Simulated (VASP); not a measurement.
A run of VASP 6.6.1:

File INCAR:

```
PREC = Accurate
ENCUT = 500
EDIFF = 1E-6
ISMEAR = 0
SIGMA = 0.2
LREAL = False
LASPH = True
NELM = 120
ALGO = Normal
ISIF = 2
LWAVE = False
LCHARG = True
GGA = PE
LELF = True
LVHAR = True
NBANDS = 20
GGA_COMPAT = False
```

The input KPOINTS:

```
regular mesh
0
Gamma
  4 4 4
```

The input POSCAR:

```
Al3BSb2
1.0
    2.9105108116      1.6803842020      3.8157239005
   -2.9105108116      1.6803842020      3.8157239005
    0.0000000000     -3.3607683996      3.8157239024
Al B Sb
3 1 2
Direct
    0.0000000000      0.5000000000      0.0000000000
    0.5000000000      0.0000000000      0.0000000000
    0.0000000000      0.0000000000      0.5000000000
    0.0000000000      0.0000000000      0.0000000000
    0.6301120503      0.6301120503      0.6301120503
    0.3698879497      0.3698879497      0.3698879497
```

Potentials or basis: VASP PAW PBE potentials, release 64 (Al, B, Sb).

Run with:

```bash
$ cat potpaw_PBE.64/Al/POTCAR potpaw_PBE.64/B/POTCAR potpaw_PBE.64/Sb/POTCAR > POTCAR
$ mpirun -np 1 vasp_std > vasp.out
```

Hardware: 1 thread of Intel Xeon 8259CL, with other jobs on the host.

Task: Estimate the wall time of this run.

Result: It took 52 s on 1 thread of Intel Xeon 8259CL (shared host), peak memory 0.25 GiB. Counts: scf iterations 13, k points 13.
